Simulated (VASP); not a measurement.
# TaSb (P4/mmm) in VASP: single point with PBE

Aim: the single point of TaSb with PBE.

Program: VASP 6.6.1. These are calculated values, not measurements. Logs are shortened: lines on timing, memory, paths and dates and some standing lists are left out, and cuts for length are marked.

**1. The cell of the first run**

The structure is tetragonal, space group P4/mmm (No. 123). The conventional cell has a = 3.414 Å, b = 3.414 Å, c = 6.827 Å, α = 90.00°, β = 90.00°, γ = 90.00°. Within 4.5 Å of Ta (site symmetry 4/mmm) lie 4 Ta at 3.41 Å and 2 Sb at 3.41 Å. Sb (site symmetry 4/mmm) has 2 Ta at 3.41 Å and 4 Sb at 3.41 Å within 4.5 Å.

**2. Single point, PBE**

The input, INCAR:

```
SYSTEM = TaSb
PREC = Accurate
ENCUT = 500
EDIFF = 1E-6
ISMEAR = 0
SIGMA = 0.1
LREAL = .False.
LASPH = .True.
NELM = 120
ALGO = Normal
ISIF = 2
LWAVE = .False.
LCHARG = .False.
GGA = PE
NBANDS = 15
GGA_COMPAT = .False.
```

The input, KPOINTS:

```
Automatic mesh
0
Gamma
  6 6 4
  0 0 0
```

The input, POSCAR:

```
TaSb
1.0
    3.4136181230      0.0000000000      0.0000000000
    0.0000000000      3.4136181230      0.0000000000
    0.0000000000      0.0000000000      6.8272362460
Ta Sb
1 1
Direct
    0.0000000000      0.0000000000      0.5000000000
    0.0000000000      0.0000000000      0.0000000000
```

Potentials or basis: VASP PAW PBE potentials, release 64 (Ta_pv, Sb).

Launch:

```bash
$ cat potpaw_PBE.64/Ta_pv/POTCAR potpaw_PBE.64/Sb/POTCAR > POTCAR
$ mpirun -np 1 vasp_std > vasp.out
```

OUTCAR:

```text
SYSTEM = TaSb
   PREC = Accurate
   ENCUT = 500
   EDIFF = 1E-6
   ISMEAR = 0
   LREAL = .False.
   LASPH = .True.
   NELM = 120
   ISIF = 2
   GGA = PE

 ion  position               nearest neighbor table
   1  0.000  0.000  0.500-   2 3.41   2 3.41
   2  0.000  0.000  0.000-   1 3.41   1 3.41

  LATTYP: Found a simple tetragonal cell.
 ALAT       =     3.4136181230
 C/A-ratio  =     2.0000000000

  Lattice vectors:

 A1 = (   3.4136181230,   0.0000000000,   0.0000000000)
 A2 = (   0.0000000000,   3.4136181230,   0.0000000000)
 A3 = (   0.0000000000,   0.0000000000,   6.8272362460)

Analysis of symmetry for initial positions (statically):
=====================================================================
 Subroutine PRICEL returns:
 Original cell was already a primitive cell.

 Routine SETGRP: Setting up the symmetry group for a
 simple tetragonal supercell.

 Subroutine GETGRP returns: Found 16 space group operations
 (whereof 16 operations were pure point group operations)
 out of a pool of 16 trial point group operations.

The static configuration has the point symmetry D_4h.

Analysis of symmetry for dynamics (positions and initial velocities):
=====================================================================
 Subroutine PRICEL returns:
 Original cell was already a primitive cell.

 Routine SETGRP: Setting up the symmetry group for a
 simple tetragonal supercell.

 Subroutine GETGRP returns: Found 16 space group operations
 (whereof 16 operations were pure point group operations)
 out of a pool of 16 trial point group operations.

The dynamic configuration has the point symmetry D_4h.

 Subroutine INISYM returns: Found 16 space group operations
 (whereof 16 operations are pure point group operations),
 and found     1 'primitive' translations

----------------------------------------------------------------------------------------

                                     Primitive cell

  volume of cell :      79.5563

  direct lattice vectors                    reciprocal lattice vectors
     3.413618123  0.000000000  0.000000000     0.292944308  0.000000000  0.000000000
     0.000000000  3.413618123  0.000000000     0.000000000  0.292944308  0.000000000
     0.000000000  0.000000000  6.827236246     0.000000000  0.000000000  0.146472154

  length of vectors
     3.413618123  3.413618123  6.827236246     0.292944308  0.292944308  0.146472154

  position of ions in fractional coordinates (direct lattice)
     0.000000000  0.000000000  0.500000000
     0.000000000  0.000000000  0.000000000

  ion indices of the primitive-cell ions
   primitive index   ion index
                 1           1
                 2           2

----------------------------------------------------------------------------------------

 KPOINTS: Automatic mesh

Automatic generation of k-mesh.
 Grid dimensions read from file:
 generate k-points for:    6    6    4

 Generating k-lattice:

  Cartesian coordinates                     Fractional coordinates (reciprocal lattice)
     0.048824051  0.000000000  0.000000000     0.166666667  0.000000000  0.000000000
     0.000000000  0.048824051  0.000000000     0.000000000  0.166666667  0.000000000
     0.000000000  0.000000000  0.036618039     0.000000000  0.000000000  0.250000000

  Length of vectors
     0.048824051  0.048824051  0.036618039

  Shift w.r.t. Gamma in fractional coordinates (k-lattice)
     0.000000000  0.000000000  0.000000000

 Subroutine IBZKPT returns following result:
 ===========================================

 Found     30 irreducible k-points:

 Following reciprocal coordinates:
            Coordinates               Weight
  0.000000  0.000000  0.000000      1.000000
  0.166667  0.000000  0.000000      4.000000
  0.333333  0.000000  0.000000      4.000000
  0.500000  0.000000  0.000000      2.000000
  0.166667  0.166667  0.000000      4.000000
  0.333333  0.166667  0.000000      8.000000
[... 16 lines left out ...]
  0.333333  0.000000  0.500000      4.000000
  0.500000  0.000000  0.500000      2.000000
 [... further k-points ...]
   k-points           NKPTS =     30   k-points in BZ     NKDIM =     30   number of bands    NBANDS=     15
   number of dos      NEDOS =    301   number of ions     NIONS =      2
   total plane-waves  NPLWV =  39200
   dimension x,y,z NGX =    28 NGY =   28 NGZ =   50
   dimension x,y,z NGXF=    56 NGYF=   56 NGZF=  100
   ions per type =               1   1
   NGX,Y,Z   is equivalent  to a cutoff of  13.64, 13.64, 12.18 a.u.
   NGXF,Y,Z  is equivalent  to a cutoff of  27.27, 27.27, 24.35 a.u.
 SYSTEM =  TaSb
   PREC   = accura    normal or accurate (medium, high low for compatibility)
   ISTART =      0    job   : 0-new  1-cont  2-samecut
   ICHARG =      2    charge: 1-file 2-atom 10-const
   ISPIN  =      1    spin polarized calculation?
   LNONCOLLINEAR =      F non collinear calculations
   LSORBIT =      F    spin-orbit coupling
   LASPH  =      T    aspherical Exc in radial PAW
   ENCUT  =  500.0 eV  36.75 Ry    6.06 a.u.   6.22  6.22 12.45*2*pi/ulx,y,z
   NELM   =    120;   NELMIN=  2; NELMDL= -5     # of ELM steps
   EDIFF  = 0.1E-05   stopping-criterion for ELM
   LREAL  =      F    real-space projection
   EDIFFG = 0.1E-04   stopping-criterion for IOM
   NSW    =      0    number of steps for IOM
   IBRION =     -1    ionic relax: 0-MD 1-quasi-New 2-CG
   NFREE  =      0    steps in history (QN), initial steepest desc. (CG)
   ISIF   =      2    stress and relaxation
   ISYM   =      2    0-nonsym 1-usesym 2-fastsym
   POTIM  = 0.5000    time-step for ionic-motion
   TEBEG  =    0.0;   TEEND  =   0.0 temperature during run
   PSTRESS=    0.0 pullay stress
   NELECT =      16.0000    total number of electrons
   NUPDOWN=      -1.0000    fix difference up-down
   EMIN   =  10.00;   EMAX   =-10.00  energy-range for DOS
   EFERMI =   0.00;   METHOD = LEGACY
   ISMEAR =     0;   SIGMA  =   0.10  broadening in eV -4-tet -1-fermi 0-gaus
   EFERMI_NEDOS =   21; number of points for ismear=-14 and -15
   IALGO  =     38    algorithm
   IMIX   =      4    mixing-type and parameters
     AMIX     =   0.40;   BMIX     =  1.00
     AMIX_MAG =   1.60;   BMIX_MAG =  1.00
  volume/ion in A,a.u.               =      39.78       268.44
  Fermi-wavevector in a.u.,A,eV,Ry     =   0.959157  1.812545 12.517128  0.919983
  Thomas-Fermi vector in A             =   2.088329
   LORBIT       =      0    0 simple, 1 ext, 2 COOP (PROOUT), +10 PAW based schemes
   GGA     = PE    functional components
   LHFCALC =     F    Hartree Fock is set to
   AEXX    =    0.0000 exact exchange contribution
   IVDW    =     0    specifies the selected vdW correction
   LEPSILON=     F    determine dielectric tensor
   LRPA    =     F    only Hartree local field effects (RPA)
 non-spin polarized calculation
 Gauss-broadening in eV      SIGMA  =   0.10
  energy-cutoff  :      500.00
  volume of cell :       79.56
 maximum number of plane-waves:      2044
 NGX is ok and might be reduce to    28

 number of electron      16.0000003 magnetization

 Free energy of the ion-electron system (eV)
  ---------------------------------------------------
  ext. energy  EPLUGINS =         0.00000000
  ---------------------------------------------------
  free energy    TOTEN  =       -11.66823644 eV

  energy without entropy =      -11.64173201  energy(sigma->0) =      -11.65498422

 E-fermi :   2.5952     XC(G=0):  -8.6856

 val. band max:        2.5738184733   @ k =   0.5000   0.5000   0.2500
 cond. band min:       2.6005580223   @ k =   0.3333   0.1667   0.0000
 fundamental gap:      0.0267395490
 Fermi energy:         2.5952492078

 k-point     1 :       0.0000    0.0000    0.0000
  band No.  band energies     occupation
      1     -33.1419      2.00000
      2     -32.8105      2.00000
      3     -32.8105      2.00000
      4      -7.5390      2.00000
      5      -1.3064      2.00000
      6      -0.1949      2.00000
      7       1.4527      2.00000
      8       2.5735      1.24208
      9       3.9648      0.00000
     10       3.9648      0.00000
     11       4.9404      0.00000
     12       5.4524      0.00000
     13       5.4524      0.00000
     14       8.2430      0.00000
     15       9.7798      0.00000

 k-point     2 :       0.1667    0.0000    0.0000
  band No.  band energies     occupation
      1     -33.1393      2.00000
      2     -32.8407      2.00000
      3     -32.8082      2.00000
      4      -7.2567      2.00000
      5      -0.8481      2.00000
      6       0.0514      2.00000
      7       1.6864      2.00000
      8       2.6072      0.86603
      9       3.3233      0.00000
     10       3.4303      0.00000
     11       4.0143      0.00000
     12       4.5667      0.00000
     13       5.7145      0.00000
     14       8.8612      0.00000
     15      10.1470      0.00000

 k-point     3 :       0.3333    0.0000    0.0000
  band No.  band energies     occupation
      1     -33.1340      2.00000
      2     -32.9006      2.00000
      3     -32.8035      2.00000
      4      -6.5317      2.00000
      5       0.0853      2.00000
      6       0.3892      2.00000
      7       0.7087      2.00000
      8       2.4846      1.88234
      9       2.5589      1.39311
     10       3.0914      0.00000
     11       3.9556      0.00000
     12       4.1162      0.00000
     13       6.3064      0.00000
     14       7.9749      0.00000
     15       8.9821      0.00000
[... 343 lines left out ...]
 k-point    23 :       0.3333    0.0000    0.5000
  band No.  band energies     occupation
      1     -33.1340      2.00000
      2     -32.9006      2.00000
      3     -32.8035      2.00000
      4      -6.4576      2.00000
      5      -0.9319      2.00000
      6       0.1906      2.00000
      7       1.2055      2.00000
      8       2.5215      1.70330
      9       2.6844      0.20717
     10       3.9577      0.00000
     11       4.0204      0.00000
     12       5.8766      0.00000
     13       6.5291      0.00000
     14       6.7053      0.00000
     15       7.0667      0.00000

 k-point    24 :       0.5000    0.0000    0.5000
  band No.  band energies     occupation
      1     -33.1314      2.00000
      2     -32.9302      2.00000
      3     -32.8012      2.00000
      4      -5.9344      2.00000
      5      -1.0070      2.00000
      6      -0.3355      2.00000
      7       1.4096      2.00000
      8       2.3414      1.99967
      9       2.9844      0.00000
     10       3.6929      0.00000
     11       4.0893      0.00000
     12       5.6837      0.00000
     13       6.8705      0.00000
     14       7.0192      0.00000
     15       7.3044      0.00000

 [... further k-points ...]

------------------------ aborting loop because EDIFF is reached ----------------------------------------

  FORCE on cell =-STRESS in cart. coord.  units (eV):
  Direction    XX          YY          ZZ          XY          YZ          ZX
  --------------------------------------------------------------------------------------
  -------------------------------------------------------------------------------------
  Total       -8.1926477     -8.1926477     -8.0396783      0.0000000      0.0000000     -0.0000000
  in kB     -164.9909258   -164.9909258   -161.9102909      0.0000000      0.0000000     -0.0000000
  external PRESSURE =    -163.9640475 kB  Pullay stress =       0.0000000 kB

 VOLUME and BASIS-vectors are now :
 -----------------------------------------------------------------------------
  energy-cutoff  :      500.00
  volume of cell :       79.56
      direct lattice vectors                 reciprocal lattice vectors
     3.413618123  0.000000000  0.000000000     0.292944308  0.000000000  0.000000000
     0.000000000  3.413618123  0.000000000     0.000000000  0.292944308  0.000000000
     0.000000000  0.000000000  6.827236246     0.000000000  0.000000000  0.146472154

 POSITION                                       TOTAL-FORCE (eV/Angst)
 -----------------------------------------------------------------------------------
      0.00000      0.00000      3.41362         0.000000      0.000000      0.000000
      0.00000      0.00000      0.00000         0.000000      0.000000      0.000000
 -----------------------------------------------------------------------------------
    total drift:                               -0.000000     -0.000000     -0.000000

  FREE ENERGIE OF THE ION-ELECTRON SYSTEM (eV)
  ---------------------------------------------------
  free  energy   TOTEN  =       -11.6682364384 eV

  energy  without entropy=      -11.6417320052  energy(sigma->0) =      -11.65498422
```

It took 30 s on 1 thread of Intel Xeon 8481C, shared host; peak memory 0.2 GiB.

Results:

| Property | Result |
| --- | --- |
| Free energy | -11.6682 eV |
| Pressure | -16.4 GPa |
| Band gap on the k mesh | zero (bands 8 and 9 overlap by 1.65 eV) |

Caveat: the cell stands under tension; spin-orbit coupling is left out, which moves the levels of the heavy elements.

The gap in the log of VASP goes by the Fermi energy; the results here count the filled bands.